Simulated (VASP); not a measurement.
# B26P27C (a cell with a defect) in VASP: single point with PBE

Aim: the single point of B26P27C (a cell with a defect) with PBE.

All numbers are computed with VASP 6.6.1; they aren't measurements. Logs are shortened: lines on timing, memory, paths and dates and some standing lists are left out, and cuts for length are marked.

## (1) The cell of the first run

The cell holds a defect, 54 atoms: a = 9.627 Å, b = 9.627 Å, c = 9.627 Å, α = 60.00°, β = 60.00°, γ = 60.00°.

## (2) Single point, PBE, collinear spin

Input file INCAR:

```
SYSTEM = B26P27C
PREC = Accurate
ENCUT = 520
EDIFF = 1E-7
ISMEAR = -1
SIGMA = 0.01
LREAL = Auto
LASPH = .True.
NELM = 150
ALGO = Normal
ISIF = 2
LWAVE = .False.
LCHARG = .True.
ISPIN = 2
MAGMOM = 1 0 0 0 0 0 0 0 0 0 0 0 0 0 0 0 0 0 0 0 0 0 0 0 0 0 0 0 0 0 0 0 0 0 0 0 0 0 0 0 0 0 0 0 0 0 0 0 0 0 0 0 0 0
LORBIT = 11
GGA = PE
LELF = .True.
LVHAR = .True.
NBANDS = 146
LUSENCCL = .False.
```

Input file KPOINTS:

```
regular mesh
0
Gamma
  3 3 3
  0 0 0
```

Input file POSCAR:

```
B26P27C
1.0
    0.0000000000      6.8070000000      6.8070000000
    6.8070000000      0.0000000000      6.8070000000
    6.8070000000      6.8070000000      0.0000000000
C B P
1 26 27
Direct
    0.0000000000      0.0000000000      0.0000000000
   -0.0007552590     -0.0007552590      0.3327451459
   -0.0007552590     -0.0007552590      0.6687653722
   -0.0007552590      0.3327451459     -0.0007552590
   -0.0001205321      0.3333735107      0.3333735107
   -0.0007552590      0.3327451459      0.6687653722
   -0.0007552590      0.6687653722     -0.0007552590
   -0.0007552590      0.6687653722      0.3327451459
   -0.0001457739      0.6667152580      0.6667152580
    0.3327451459     -0.0007552590     -0.0007552590
    0.3333735107     -0.0001205321      0.3333735107
    0.3327451459     -0.0007552590      0.6687653722
    0.3333735107      0.3333735107     -0.0001205321
    0.3333735107      0.3333735107      0.3333735107
    0.3332921467      0.3332921467      0.6667078533
    0.3327451459      0.6687653722     -0.0007552590
    0.3332921467      0.6667078533      0.3332921467
    0.3332921467      0.6667078533      0.6667078533
    0.6687653722     -0.0007552590     -0.0007552590
    0.6687653722     -0.0007552590      0.3327451459
    0.6667152580     -0.0001457739      0.6667152580
    0.6687653722      0.3327451459     -0.0007552590
    0.6667078533      0.3332921467      0.3332921467
    0.6667078533      0.3332921467      0.6667078533
    0.6667152580      0.6667152580     -0.0001457739
    0.6667078533      0.6667078533      0.3332921467
    0.6667152580      0.6667152580      0.6667152580
    0.0826226680      0.0826226680      0.0826226680
    0.0838431476      0.0838431476      0.4161568524
    0.0826226680      0.0826226680      0.7521319959
    0.0838431476      0.4161568524      0.0838431476
    0.0838431476      0.4161568524      0.4161568524
    0.0832430833      0.4169384285      0.7499092441
    0.0826226680      0.7521319959      0.0826226680
    0.0832430833      0.7499092441      0.4169384285
    0.0832430833      0.7499092441      0.7499092441
    0.4161568524      0.0838431476      0.0838431476
    0.4161568524      0.0838431476      0.4161568524
    0.4169384285      0.0832430833      0.7499092441
    0.4161568524      0.4161568524      0.0838431476
    0.4167032036      0.4167032036      0.4167032036
    0.4167032036      0.4167032036      0.7498903891
    0.4169384285      0.7499092441      0.0832430833
    0.4167032036      0.7498903891      0.4167032036
    0.4169384285      0.7499092441      0.7499092441
    0.7521319959      0.0826226680      0.0826226680
    0.7499092441      0.0832430833      0.4169384285
    0.7499092441      0.0832430833      0.7499092441
    0.7499092441      0.4169384285      0.0832430833
    0.7498903891      0.4167032036      0.4167032036
    0.7499092441      0.4169384285      0.7499092441
    0.7499092441      0.7499092441      0.0832430833
    0.7499092441      0.7499092441      0.4169384285
    0.7500000000      0.7500000000      0.7500000000
```

Potentials or basis: VASP PAW PBE potentials, release 64 (C, B, P).

On the command line:

```
$ cat potpaw_PBE.64/C/POTCAR potpaw_PBE.64/B/POTCAR potpaw_PBE.64/P/POTCAR > POTCAR
$ mpirun -np 1 vasp_std > vasp.out
```

OUTCAR:

```text
SYSTEM = B26P27C
   PREC = Accurate
   ENCUT = 520
   EDIFF = 1E-7
   ISMEAR = -1
   LREAL = Auto
   LASPH = .True.
   NELM = 150
   ISIF = 2
   ISPIN = 2
   LORBIT = 11
   GGA = PE

 ion  position               nearest neighbor table
   1  0.000  0.000  0.000-  28 1.95  30 1.95  34 1.95  46 1.95
   2  0.999  0.999  0.333-  35 1.96  47 1.96  28 1.97  29 1.99
   3  0.999  0.999  0.669-  36 1.96  48 1.96  30 1.97  29 1.99
   4  0.999  0.333  0.999-  33 1.96  49 1.96  28 1.97  31 1.99
   5  1.000  0.333  0.333-  29 1.96  31 1.96  32 1.96  50 1.96
   6  0.999  0.333  0.669-  33 1.96  51 1.96  30 1.97  32 1.99
[... 46 lines left out ...]
  53  0.750  0.750  0.417-   8 1.96  20 1.96  27 1.96  26 1.97
  54  0.750  0.750  0.750-  27 1.96  25 1.96   9 1.96  21 1.96

  LATTYP: Found a face centered cubic cell.
 ALAT       =    13.6140000000

  Lattice vectors:

 A1 = (   0.0000000000,   6.8070000000,   6.8070000000)
 A2 = (   6.8070000000,   0.0000000000,   6.8070000000)
 A3 = (   6.8070000000,   6.8070000000,   0.0000000000)

Analysis of symmetry for initial positions (statically):
=====================================================================
 Subroutine PRICEL returns:
 Original cell was already a primitive cell.

 Routine SETGRP: Setting up the symmetry group for a
 face centered cubic supercell.

 Subroutine GETGRP returns: Found 24 space group operations
 (whereof 24 operations were pure point group operations)
 out of a pool of 48 trial point group operations.

The static configuration has the point symmetry T_d .

Analysis of symmetry for dynamics (positions and initial velocities):
=====================================================================
 Subroutine PRICEL returns:
 Original cell was already a primitive cell.

 Routine SETGRP: Setting up the symmetry group for a
 face centered cubic supercell.

 Subroutine GETGRP returns: Found 24 space group operations
 (whereof 24 operations were pure point group operations)
 out of a pool of 48 trial point group operations.

The dynamic configuration has the point symmetry T_d .

Analysis of structural, dynamic, and magnetic symmetry:
=====================================================================
 Subroutine PRICEL returns:
 Original cell was already a primitive cell.

 Routine SETGRP: Setting up the symmetry group for a
 face centered cubic supercell.

 Subroutine GETGRP returns: Found 24 space group operations
 (whereof 24 operations were pure point group operations)
 out of a pool of 48 trial point group operations.

The overall configuration has the point symmetry T_d .

 Subroutine INISYM returns: Found 24 space group operations
 (whereof 24 operations are pure point group operations),
 and found     1 'primitive' translations

----------------------------------------------------------------------------------------

                                     Primitive cell

  volume of cell :     630.8081

  direct lattice vectors                    reciprocal lattice vectors
     0.000000000  6.807000000  6.807000000    -0.073453798  0.073453798  0.073453798
     6.807000000  0.000000000  6.807000000     0.073453798 -0.073453798  0.073453798
     6.807000000  6.807000000  0.000000000     0.073453798  0.073453798 -0.073453798

  length of vectors
     9.626551719  9.626551719  9.626551719     0.127225709  0.127225709  0.127225709

  position of ions in fractional coordinates (direct lattice)
     0.000000000  0.000000000  0.000000000
     0.999244741  0.999244741  0.332745146
     0.999244741  0.999244741  0.668765372
     0.999244741  0.332745146  0.999244741
     0.999879468  0.333373511  0.333373511
     0.999244741  0.332745146  0.668765372
[... 46 lines left out ...]
     0.749909244  0.749909244  0.416938429
     0.750000000  0.750000000  0.750000000

  ion indices of the primitive-cell ions
   primitive index   ion index
                 1           1
                 2           2
                 3           3
                 4           4
                 5           5
                 6           6
[... 46 lines left out ...]
                53          53
[... 41 lines left out ...]
   NGXF,Y,Z  is equivalent  to a cutoff of  24.87, 24.87, 24.87 a.u.
 SYSTEM =  B26P27C
   PREC   = accura    normal or accurate (medium, high low for compatibility)
   ISTART =      0    job   : 0-new  1-cont  2-samecut
   ICHARG =      2    charge: 1-file 2-atom 10-const
   ISPIN  =      2    spin polarized calculation?
   LNONCOLLINEAR =      F non collinear calculations
   LSORBIT =      F    spin-orbit coupling
   LASPH  =      T    aspherical Exc in radial PAW
   ENCUT  =  520.0 eV  38.22 Ry    6.18 a.u.  17.90 17.90 17.90*2*pi/ulx,y,z
   NELM   =    150;   NELMIN=  2; NELMDL= -5     # of ELM steps
   EDIFF  = 0.1E-06   stopping-criterion for ELM
   LREAL  =      T    real-space projection
   EDIFFG = 0.1E-05   stopping-criterion for IOM
   NSW    =      0    number of steps for IOM
   IBRION =     -1    ionic relax: 0-MD 1-quasi-New 2-CG
   NFREE  =      0    steps in history (QN), initial steepest desc. (CG)
   ISIF   =      2    stress and relaxation
   ISYM   =      2    0-nonsym 1-usesym 2-fastsym
   POTIM  = 0.5000    time-step for ionic-motion
   TEBEG  =    0.0;   TEEND  =   0.0 temperature during run
   PSTRESS=    0.0 pullay stress
   NELECT =     217.0000    total number of electrons
   NUPDOWN=      -1.0000    fix difference up-down
   EMIN   =  10.00;   EMAX   =-10.00  energy-range for DOS
   EFERMI =   0.00;   METHOD = LEGACY
   ISMEAR =    -1;   SIGMA  =   0.01  broadening in eV -4-tet -1-fermi 0-gaus
   EFERMI_NEDOS =   21; number of points for ismear=-14 and -15
   IALGO  =     38    algorithm
   IMIX   =      4    mixing-type and parameters
     AMIX     =   0.40;   BMIX     =  1.00
     AMIX_MAG =   1.60;   BMIX_MAG =  1.00
  volume/ion in A,a.u.               =      11.68        78.83
  Fermi-wavevector in a.u.,A,eV,Ry     =   1.147085  2.167677 17.902605  1.315804
  Thomas-Fermi vector in A             =   2.283767
   LORBIT       =     11    0 simple, 1 ext, 2 COOP (PROOUT), +10 PAW based schemes
   GGA     = PE    functional components
   LHFCALC =     F    Hartree Fock is set to
   AEXX    =    0.0000 exact exchange contribution
   IVDW    =     0    specifies the selected vdW correction
   LEPSILON=     F    determine dielectric tensor
   LRPA    =     F    only Hartree local field effects (RPA)
 spin polarized calculation
  energy-cutoff  :      520.00
  volume of cell :      630.81
 maximum number of plane-waves:     17033
   NGX = 35   NGY = 35   NGZ = 35

 number of electron     217.0000002 magnetization       0.1730248

 Free energy of the ion-electron system (eV)
  ---------------------------------------------------
  ext. energy  EPLUGINS =         0.00000000
  ---------------------------------------------------
  free energy    TOTEN  =      -349.02281862 eV

  energy without entropy =     -349.01806587  energy(sigma->0) =     -349.02044225

 E-fermi :   8.7804     XC(G=0): -10.9191

 val. band max:        8.7760079164   @ k =   0.0000   0.0000   0.0000
 cond. band min:       8.7848105334   @ k =   0.0000   0.0000   0.0000
 fundamental gap:      0.0088026170
 Fermi energy:         8.7804441445

 spin component 1

 k-point     1 :       0.0000    0.0000    0.0000
  band No.  band energies     occupation
      1      -8.3174      1.00000
      2      -7.2044      1.00000
      3      -6.1550      1.00000
      4      -6.1550      1.00000
      5      -6.1550      1.00000
      6      -6.0686      1.00000
[... 481 lines left out ...]
    119      10.6743      0.00000
    120      10.7315      0.00000
 Fermi energy:         8.7804441445

 spin component 2

 k-point     1 :       0.0000    0.0000    0.0000
  band No.  band energies     occupation
      1      -8.3076      1.00000
      2      -7.1950      1.00000
      3      -6.1493      1.00000
      4      -6.1493      1.00000
      5      -6.1493      1.00000
      6      -6.0652      1.00000
[... 481 lines left out ...]
    119      10.6814      0.00000
    120      10.7371      0.00000
 [bands above 120 left out]

------------------------ aborting loop because EDIFF is reached ----------------------------------------

  FORCE on cell =-STRESS in cart. coord.  units (eV):
  Direction    XX          YY          ZZ          XY          YZ          ZX
  --------------------------------------------------------------------------------------
  -------------------------------------------------------------------------------------
  Total       -0.9853080     -0.9853080     -0.9853080     -0.0000000     -0.0000000      0.0000000
  in kB       -2.5025648     -2.5025648     -2.5025648     -0.0000000     -0.0000000      0.0000000
  external PRESSURE =      -2.5025648 kB  Pullay stress =       0.0000000 kB

 VOLUME and BASIS-vectors are now :
 -----------------------------------------------------------------------------
  energy-cutoff  :      520.00
  volume of cell :      630.81
      direct lattice vectors                 reciprocal lattice vectors
     0.000000000  6.807000000  6.807000000    -0.073453798  0.073453798  0.073453798
     6.807000000  0.000000000  6.807000000     0.073453798 -0.073453798  0.073453798
     6.807000000  6.807000000  0.000000000     0.073453798  0.073453798 -0.073453798

 POSITION                                       TOTAL-FORCE (eV/Angst)
 -----------------------------------------------------------------------------------
      0.00000      0.00000      0.00000         0.000000      0.000000      0.000000
      9.06686      9.06686     13.60372         0.006834      0.006834     -0.007426
     11.35414     11.35414     13.60372        -0.006834     -0.006834     -0.007426
      9.06686     13.60372      9.06686         0.006834     -0.007426      0.006834
      4.53855      9.07545      9.07545        -0.000336      0.000336      0.000336
      6.81728     11.35414      9.06686         0.007426     -0.006834      0.006834
[... 46 lines left out ...]
      7.94273      7.94273     10.20926        -0.001911     -0.001911     -0.012259
     10.21050     10.21050     10.21050         0.000000      0.000000      0.000000
 -----------------------------------------------------------------------------------
    total drift:                                0.000002      0.000002      0.000003

  FREE ENERGIE OF THE ION-ELECTRON SYSTEM (eV)
  ---------------------------------------------------
  free  energy   TOTEN  =      -349.0228186249 eV

  energy  without entropy=     -349.0180658731  energy(sigma->0) =     -349.02044225

 total charge

# of ion       s       p       d       tot
------------------------------------------
    1        0.857   1.495   0.000   2.352
    2        0.668   1.266   0.000   1.935
    3        0.668   1.266   0.000   1.935
    4        0.668   1.266   0.000   1.935
    5        0.670   1.276   0.000   1.946
    6        0.668   1.266   0.000   1.935
[... 46 lines left out ...]
   53        0.992   1.576   0.000   2.568
   54        0.995   1.574   0.000   2.569
--------------------------------------------------
tot         45.058  76.752   0.000 121.810

 magnetization (x)

# of ion       s       p       d       tot
------------------------------------------
    1        0.010   0.003   0.000   0.013
    2        0.000   0.000   0.000   0.000
    3        0.000   0.000   0.000   0.000
    4        0.000   0.000   0.000   0.000
    5        0.000  -0.000   0.000   0.000
    6        0.000   0.000   0.000   0.000
[... 46 lines left out ...]
   53        0.000   0.000   0.000   0.000
   54        0.001   0.000   0.000   0.001
--------------------------------------------------
tot          0.025   0.025   0.000   0.050
```

Run time: 5.2 min. Hardware: 1 × NVIDIA H100 80GB with 1 thread of Intel Xeon Platinum 8481C at 2.70GHz (Sapphire Rapids), shared host; peak memory 1.9 GiB.

Results:

```yaml
Free_energy: -349.0228 eV
Pressure: -0.3 GPa
Largest_force: 0.026 eV/Å
Net_moment: 0.17 μB per cell
Valence_electrons_inside_the_program's_atomic_spheres: C 2.35; B 1.94, 1.95 (each value once); P 2.51, 2.56, 2.57 (each value once)
```

Forces on the atoms (eV/Å):
```
C    0.000  0.000  0.000
B    0.007  0.007 -0.007
B   -0.007 -0.007 -0.007
B    0.007 -0.007  0.007
B    0.000  0.000  0.000
B    0.007 -0.007  0.007
B   -0.007 -0.007 -0.007
B    0.007  0.007 -0.007
B    0.002 -0.002 -0.002
B   -0.007  0.007  0.007
B    0.000  0.000  0.000
B   -0.007  0.007  0.007
B    0.000  0.000  0.000
B    0.000  0.000  0.000
B    0.000  0.000 -0.001
B   -0.007  0.007  0.007
B    0.000 -0.001  0.000
B    0.001  0.000  0.000
B   -0.007 -0.007 -0.007
B    0.007  0.007 -0.007
B   -0.002  0.002 -0.002
B    0.007 -0.007  0.007
B   -0.001  0.000  0.000
B    0.000  0.001  0.000
B   -0.002 -0.002  0.002
B    0.000  0.000  0.001
B    0.002  0.002  0.002
P   -0.009 -0.009 -0.009
P    0.000  0.000 -0.026
P    0.009  0.009 -0.009
P    0.000 -0.026  0.000
P    0.026  0.000  0.000
P   -0.002  0.002  0.012
P    0.009 -0.009  0.009
P   -0.002  0.012  0.002
P   -0.012  0.002  0.002
P   -0.026  0.000  0.000
P    0.000  0.026  0.000
P    0.002 -0.002  0.012
P    0.000  0.000  0.026
P    0.010  0.010  0.010
P   -0.010 -0.010  0.010
P    0.002  0.012 -0.002
P   -0.010  0.010 -0.010
P   -0.012 -0.002 -0.002
P   -0.009  0.009  0.009
P    0.012 -0.002  0.002
P    0.002 -0.012  0.002
P    0.012  0.002 -0.002
P    0.010 -0.010 -0.010
P   -0.002 -0.012 -0.002
P    0.002  0.002 -0.012
P   -0.002 -0.002 -0.012
P    0.000  0.000  0.000
```
